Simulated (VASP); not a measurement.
# Al16NiN16 (a cell with a defect) in VASP: single point with PBE

Aim: the single point of Al16NiN16 (a cell with a defect) with PBE.

Everything below comes from runs of VASP 6.6.1. Logs are shortened: lines on timing, memory, paths and dates and some standing lists are left out, and cuts for length are marked.

**1. The cell of the first run**

The cell holds a defect, 33 atoms: a = 6.260 Å, b = 6.260 Å, c = 10.035 Å, α = 90.00°, β = 90.00°, γ = 120.00°.

**2. Single point, PBE**

The input, INCAR:

```
SYSTEM = Al16NiN16
PREC = Accurate
ENCUT = 520
EDIFF = 1E-6
ISMEAR = -1
SIGMA = 0.01
LREAL = Auto
LASPH = .True.
NELM = 120
ALGO = Normal
ISIF = 2
LWAVE = .False.
LCHARG = .False.
GGA = PE
NBANDS = 91
GGA_COMPAT = .False.
```

The input, KPOINTS:

```
Automatic mesh
0
Gamma
  1 1 1
  0.25 0.25 0.25
```

The input, POSCAR:

```
Al16NiN16
1.0
    6.2595139100      0.0000000600      0.0000000000
   -3.1297570100      5.4208980300      0.0000000000
    0.0000000000      0.0000000000     10.0348065900
Al N Ni
16 16 1
Direct
    0.3683508229      0.1845638808      0.2485551642
    0.1650020666      0.3351527699      0.4980974925
    0.3287811191      0.1650505092      0.7503096280
    0.1674997425      0.3349065007      1.0005950698
    0.3334904642      0.6666214638      0.2519684836
    0.1654843572      0.8351298927      0.4980111929
    0.3332351911      0.6669365408      0.7480993214
    0.1673722700      0.8323036082      1.0000420945
    0.8181205938      0.1816403750      0.2529772724
    0.6642792808      0.3360463433      0.5124162538
    0.8352557065      0.1649890747      0.7497137023
    0.6669883652      0.3327302875      0.9856521809
    0.8147784921      0.6298707211      0.2486367802
    0.6652700195      0.8355181992      0.4980616173
    0.8351955468      0.6714042452      0.7502958759
    0.6649153667      0.8321997453      1.0005733454
    0.3418410923      0.1764635627      0.4422996059
    0.1773320604      0.3427421027      0.1891754448
    0.3288240573      0.1660981216      0.9390787870
    0.1673657082      0.3320542058      0.6879633342
    0.3306847944      0.6696881144      0.4407848781
    0.1735839994      0.8257032257      0.1878116915
    0.3321909139      0.6675120912      0.9367471028
    0.1673184991      0.8330331921      0.6883021549
    0.8243285731      0.1762801929      0.4452621941
    0.6695440837      0.3290672412      0.1750090532
    0.8340666159      0.1655146334      0.9386632334
    0.6673384973      0.3328976029      0.6987258735
    0.8240796831      0.6587240584      0.4424303508
    0.6570534098      0.8226708814      0.1890378238
    0.8337307443      0.6708272190      0.9390492896
    0.6681365273      0.8328374625      0.6879657259
    0.0012210348     -0.0037667191      0.2721088818
```

Potentials or basis: VASP PAW PBE potentials, release 64 (Al, N, Ni).

The run is started by

```sh
$ cat potpaw_PBE.64/Al/POTCAR potpaw_PBE.64/N/POTCAR potpaw_PBE.64/Ni/POTCAR > POTCAR
$ mpirun -np 1 vasp_std > vasp.out
```

OUTCAR:

```text
SYSTEM = Al16NiN16
   PREC = Accurate
   ENCUT = 520
   EDIFF = 1E-6
   ISMEAR = -1
   LREAL = Auto
   LASPH = .True.
   NELM = 120
   ISIF = 2
   GGA = PE

 ion  position               nearest neighbor table
   1  0.368  0.185  0.249-  26 1.79  17 1.95  18 1.99  33 2.00  22 2.04  13 2.79   9 2.82  12 3.10
                            10 3.10   5 3.13   4 3.14   5 3.14   6 3.14   8 3.14   2 3.16
   2  0.165  0.335  0.498-  21 1.90  17 1.90  20 1.91  25 1.92  33 2.92   5 3.05   7 3.09  11 3.09
                             9 3.10   3 3.11  10 3.13  14 3.13   6 3.13   6 3.13  14 3.13  10 3.14
   3  0.329  0.165  0.750-  20 1.89  19 1.89  24 1.90  28 1.91  12 2.99  10 3.00   4 3.09   8 3.09
                            11 3.09  15 3.09   6 3.10   2 3.11   7 3.13   7 3.13  15 3.17  11 3.17
   4  0.167  0.335  0.001-  18 1.89  19 1.89  27 1.91  23 1.91   3 3.09  11 3.10   5 3.10   7 3.11
                            16 3.11   8 3.11  12 3.13  12 3.14   1 3.14   8 3.15  16 3.15   9 3.17
   5  0.333  0.667  0.252-  22 1.85  30 1.86  18 1.87  21 1.90   2 3.05  14 3.06   6 3.07  16 3.10
                             4 3.10   8 3.10   1 3.13   9 3.13  13 3.13   9 3.14  13 3.14   1 3.14
   6  0.165  0.835  0.498-  21 1.88  24 1.91  29 1.93  17 1.93  33 2.87   5 3.07   3 3.10   7 3.10
                            15 3.10  14 3.13   2 3.13   2 3.13  10 3.13  14 3.13  10 3.13   1 3.14
   7  0.333  0.667  0.748-  23 1.89  24 1.90  20 1.91  32 1.91   2 3.09  14 3.09   6 3.10   8 3.10
                            16 3.11   4 3.11   3 3.13  15 3.13  11 3.13  11 3.13  15 3.13   3 3.13
   8  0.167  0.832  0.000-  22 1.89  23 1.90  31 1.91  19 1.91  15 3.09   3 3.09   7 3.10   5 3.10
                             4 3.11  16 3.11  12 3.13  12 3.13   1 3.14  16 3.14   4 3.15  13 3.15
   9  0.818  0.182  0.253-  26 1.79  25 1.93  33 2.01  30 2.05  18 2.05  13 2.82   1 2.82  10 3.09
[... 19 lines left out ...]
  21  0.331  0.670  0.441-   6 1.88   5 1.90   2 1.90  14 1.90
  22  0.174  0.826  0.188-   5 1.85   8 1.89   1 2.04  13 2.04  33 2.04
  23  0.332  0.668  0.937-   7 1.89   8 1.90   4 1.91  16 1.91
  24  0.167  0.833  0.688-   7 1.90   3 1.90  15 1.91   6 1.91
  25  0.824  0.176  0.445-  10 1.86   2 1.92  14 1.92   9 1.93
  26  0.670  0.329  0.175-   9 1.79  13 1.79   1 1.79  12 1.90
  27  0.834  0.166  0.939-  12 1.87  11 1.90  16 1.91   4 1.91
  28  0.667  0.333  0.699-  10 1.87  11 1.89  15 1.91   3 1.91
  29  0.824  0.659  0.442-  10 1.88  14 1.90   6 1.93  13 1.95
  30  0.657  0.823  0.189-   5 1.86  16 1.89  13 2.00  33 2.04   9 2.05
  31  0.834  0.671  0.939-  12 1.89  16 1.89  15 1.89   8 1.91
  32  0.668  0.833  0.688-  15 1.89  11 1.90  14 1.91   7 1.91
  33  0.001  0.996  0.272-  13 2.00   1 2.00   9 2.01  22 2.04  30 2.04  18 2.05   6 2.87  14 2.91
                             2 2.92

  LATTYP: Found a hexagonal cell.
 ALAT       =     6.2595139100
 C/A-ratio  =     1.6031287308

  Lattice vectors:

 A1 = (   6.2595139100,   0.0000000600,   0.0000000000)
 A2 = (  -3.1297570100,   5.4208980300,   0.0000000000)
 A3 = (   0.0000000000,   0.0000000000,  10.0348065900)

Analysis of symmetry for initial positions (statically):
=====================================================================
 Subroutine PRICEL returns:
 Original cell was already a primitive cell.

 Routine SETGRP: Setting up the symmetry group for a
 hexagonal supercell.

 Subroutine GETGRP returns: Found  1 space group operations
 (whereof  1 operations were pure point group operations)
 out of a pool of 24 trial point group operations.

The static configuration has the point symmetry C_1 .

Analysis of symmetry for dynamics (positions and initial velocities):
=====================================================================
 Subroutine PRICEL returns:
 Original cell was already a primitive cell.

 Routine SETGRP: Setting up the symmetry group for a
 hexagonal supercell.

 Subroutine GETGRP returns: Found  1 space group operations
 (whereof  1 operations were pure point group operations)
 out of a pool of 24 trial point group operations.

The dynamic configuration has the point symmetry C_1 .

 Subroutine INISYM returns: Found  1 space group operations
 (whereof  1 operations are pure point group operations),
 and found     1 'primitive' translations

----------------------------------------------------------------------------------------

                                     Primitive cell

  volume of cell :     340.5029

  direct lattice vectors                    reciprocal lattice vectors
     6.259513910  0.000000060  0.000000000     0.159756813  0.092235641  0.000000000
    -3.129757010  5.420898030  0.000000000    -0.000000002  0.184471279  0.000000000
     0.000000000  0.000000000 10.034806590     0.000000000  0.000000000  0.099653141

  length of vectors
     6.259513910  6.259513910 10.034806590     0.184471279  0.184471279  0.099653141

  position of ions in fractional coordinates (direct lattice)
     0.368350823  0.184563881  0.248555164
     0.165002067  0.335152770  0.498097493
     0.328781119  0.165050509  0.750309628
     0.167499742  0.334906501  0.000595070
     0.333490464  0.666621464  0.251968484
     0.165484357  0.835129893  0.498011193
[... 25 lines left out ...]
     0.668136527  0.832837463  0.687965726
     0.001221035  0.996233281  0.272108882

  ion indices of the primitive-cell ions
   primitive index   ion index
                 1           1
                 2           2
                 3           3
                 4           4
                 5           5
                 6           6
[... 25 lines left out ...]
                32          32
                33          33

----------------------------------------------------------------------------------------

 KPOINTS: Automatic mesh

Automatic generation of k-mesh.
 Grid dimensions read from file:
 generate k-points for:    1    1    1

 Generating k-lattice:

  Cartesian coordinates                     Fractional coordinates (reciprocal lattice)
     0.159756813  0.092235641  0.000000000     1.000000000  0.000000000  0.000000000
    -0.000000002  0.184471279  0.000000000     0.000000000  1.000000000  0.000000000
     0.000000000  0.000000000  0.099653141     0.000000000  0.000000000  1.000000000

  Length of vectors
     0.184471279  0.184471279  0.099653141

  Shift w.r.t. Gamma in fractional coordinates (k-lattice)
     0.250000000  0.250000000  0.250000000

 Subroutine IBZKPT returns following result:
 ===========================================

 Found      6 irreducible k-points:

 Following reciprocal coordinates:
            Coordinates               Weight
  0.250000  0.250000  0.250000      2.000000
 -0.250000  0.500000  0.250000      2.000000
  0.500000  0.250000  0.250000      2.000000
 -0.250000 -0.250000  0.250000      2.000000
  0.250000  0.500000  0.250000      2.000000
  0.500000 -0.250000  0.250000      2.000000
   k-points           NKPTS =      6   k-points in BZ     NKDIM =      6   number of bands    NBANDS=     91
   number of dos      NEDOS =    301   number of ions     NIONS =     33
   total plane-waves  NPLWV = 184320
   dimension x,y,z NGX =    48 NGY =   48 NGZ =   80
   dimension x,y,z NGXF=    96 NGYF=   96 NGZF=  160
   ions per type =              16  16   1
   NGX,Y,Z   is equivalent  to a cutoff of  12.75, 12.75, 13.25 a.u.
   NGXF,Y,Z  is equivalent  to a cutoff of  25.50, 25.50, 26.51 a.u.
 SYSTEM =  Al16NiN16
   PREC   = accura    normal or accurate (medium, high low for compatibility)
   ISTART =      0    job   : 0-new  1-cont  2-samecut
   ICHARG =      2    charge: 1-file 2-atom 10-const
   ISPIN  =      1    spin polarized calculation?
   LNONCOLLINEAR =      F non collinear calculations
   LSORBIT =      F    spin-orbit coupling
   LASPH  =      T    aspherical Exc in radial PAW
   ENCUT  =  520.0 eV  38.22 Ry    6.18 a.u.  11.64 11.64 18.66*2*pi/ulx,y,z
   NELM   =    120;   NELMIN=  2; NELMDL= -5     # of ELM steps
   EDIFF  = 0.1E-05   stopping-criterion for ELM
   LREAL  =      T    real-space projection
   EDIFFG = 0.1E-04   stopping-criterion for IOM
   NSW    =      0    number of steps for IOM
   IBRION =     -1    ionic relax: 0-MD 1-quasi-New 2-CG
   NFREE  =      0    steps in history (QN), initial steepest desc. (CG)
   ISIF   =      2    stress and relaxation
   ISYM   =      2    0-nonsym 1-usesym 2-fastsym
   POTIM  = 0.5000    time-step for ionic-motion
   TEBEG  =    0.0;   TEEND  =   0.0 temperature during run
   PSTRESS=    0.0 pullay stress
   NELECT =     138.0000    total number of electrons
   NUPDOWN=      -1.0000    fix difference up-down
   EMIN   =  10.00;   EMAX   =-10.00  energy-range for DOS
   EFERMI =   0.00;   METHOD = LEGACY
   ISMEAR =    -1;   SIGMA  =   0.01  broadening in eV -4-tet -1-fermi 0-gaus
   EFERMI_NEDOS =   21; number of points for ismear=-14 and -15
   IALGO  =     38    algorithm
   IMIX   =      4    mixing-type and parameters
     AMIX     =   0.40;   BMIX     =  1.00
     AMIX_MAG =   1.60;   BMIX_MAG =  1.00
  volume/ion in A,a.u.               =      10.32        69.63
  Fermi-wavevector in a.u.,A,eV,Ry     =   1.211512  2.289425 19.970092  1.467760
  Thomas-Fermi vector in A             =   2.347025
   LORBIT       =      0    0 simple, 1 ext, 2 COOP (PROOUT), +10 PAW based schemes
   GGA     = PE    functional components
   LHFCALC =     F    Hartree Fock is set to
   AEXX    =    0.0000 exact exchange contribution
   IVDW    =     0    specifies the selected vdW correction
   LEPSILON=     F    determine dielectric tensor
   LRPA    =     F    only Hartree local field effects (RPA)
 non-spin polarized calculation
  energy-cutoff  :      520.00
  volume of cell :      340.50
 maximum number of plane-waves:      9148
 NGX is ok and might be reduce to    48

 number of electron     138.0000003 magnetization

 Free energy of the ion-electron system (eV)
  ---------------------------------------------------
  ext. energy  EPLUGINS =         0.00000000
  ---------------------------------------------------
  free energy    TOTEN  =      -239.14304368 eV

  energy without entropy =     -239.14304368  energy(sigma->0) =     -239.14304368

 E-fermi :   9.3863     XC(G=0): -11.0611

 val. band max:        9.1372358086   @ k =   0.5000   0.2500   0.2500
 cond. band min:      11.4569989581   @ k =   0.5000  -0.2500   0.2500
 fundamental gap:      2.3197631495
 Fermi energy:         9.3863297049

 k-point     1 :       0.2500    0.2500    0.2500
  band No.  band energies     occupation
      1      -8.5519      2.00000
      2      -8.0336      2.00000
      3      -7.7244      2.00000
      4      -7.5523      2.00000
      5      -7.4241      2.00000
      6      -7.2180      2.00000
[... 493 lines left out ...]
     80      13.1797      0.00000
     81      13.3899      0.00000
 [bands above 81 left out]

------------------------ aborting loop because EDIFF is reached ----------------------------------------

  FORCE on cell =-STRESS in cart. coord.  units (eV):
  Direction    XX          YY          ZZ          XY          YZ          ZX
  --------------------------------------------------------------------------------------
  -------------------------------------------------------------------------------------
  Total       18.6233110     16.7125655     12.8923927     -1.7688019      0.5237190     -0.7107241
  in kB       87.6287512     78.6380705     60.6629120     -8.3227896      2.4642687     -3.3441888
  external PRESSURE =      75.6432446 kB  Pullay stress =       0.0000000 kB

 VOLUME and BASIS-vectors are now :
 -----------------------------------------------------------------------------
  energy-cutoff  :      520.00
  volume of cell :      340.50
      direct lattice vectors                 reciprocal lattice vectors
     6.259513910  0.000000060  0.000000000     0.159756813  0.092235641  0.000000000
    -3.129757010  5.420898030  0.000000000    -0.000000002  0.184471279  0.000000000
     0.000000000  0.000000000 10.034806590     0.000000000  0.000000000  0.099653141

 POSITION                                       TOTAL-FORCE (eV/Angst)
 -----------------------------------------------------------------------------------
      1.72806      1.00050      2.49420         0.147298      0.010178      0.031820
     -0.01611      1.81683      4.99831        -0.067525      0.096371      0.010986
      1.54144      0.89472      7.52921         0.128318     -0.066604     -0.002648
      0.00029      1.81549      0.00597        -0.112516      0.052764      0.009525
      0.00113      3.61369      2.52845         0.186875     -0.110742      0.017408
     -1.57790      4.52715      4.99745        -0.165362      0.085994     -0.032087
[... 25 lines left out ...]
      1.57563      4.51473      6.90360        -0.187439      0.108069      0.019401
     -3.11033      5.40048      2.73056        -0.030979      0.087089     -0.000406
 -----------------------------------------------------------------------------------
    total drift:                                0.003293     -0.003597      0.009341

  FREE ENERGIE OF THE ION-ELECTRON SYSTEM (eV)
  ---------------------------------------------------
  free  energy   TOTEN  =      -239.1430436773 eV

  energy  without entropy=     -239.1430436773  energy(sigma->0) =     -239.14304368
```

Wall time 9.2 min (1 thread of Intel Xeon (Emerald Rapids), shared host); peak memory 0.48 GiB.

Results:

| Property | Result |
| --- | --- |
| Free energy | -239.1430 eV |
| Pressure | 7.6 GPa |
| Largest force | 0.299 eV/Å |
| Band gap on the k mesh | 2.32 eV |

Forces in eV/Å, atoms in the order of the input:
```
Al   0.147  0.010  0.032
Al  -0.068  0.096  0.011
Al   0.128 -0.067 -0.003
Al  -0.113  0.053  0.010
Al   0.187 -0.111  0.017
Al  -0.165  0.086 -0.032
Al   0.115 -0.065 -0.004
Al  -0.104  0.066 -0.003
Al   0.058 -0.032 -0.042
Al  -0.178  0.114  0.005
Al   0.112 -0.072  0.014
Al  -0.129  0.066 -0.001
Al   0.040 -0.114  0.027
Al  -0.115  0.003  0.012
Al   0.118 -0.076 -0.010
Al  -0.107  0.068  0.008
N    0.214 -0.184  0.059
N   -0.244  0.068 -0.009
N    0.182 -0.092 -0.012
N   -0.185  0.112  0.020
N    0.172 -0.094 -0.015
N   -0.120  0.069 -0.016
N    0.158 -0.087  0.002
N   -0.181  0.102 -0.040
N    0.172 -0.100 -0.070
N   -0.134  0.079 -0.023
N    0.194 -0.096  0.019
N   -0.179  0.098 -0.003
N    0.272 -0.114  0.050
N   -0.190  0.127 -0.014
N    0.163 -0.108 -0.009
N   -0.187  0.108  0.019
Ni  -0.031  0.087  0.000
```

Stress tensor (GPa, compression positive):
```
 8.76 -0.83 -0.33
-0.83  7.86  0.25
-0.33  0.25  6.07
```

Caveat: the k points lie up to 0.58 Å⁻¹ apart. Spin polarisation is off, so any magnetic state and its effect on volume and gap are missing.
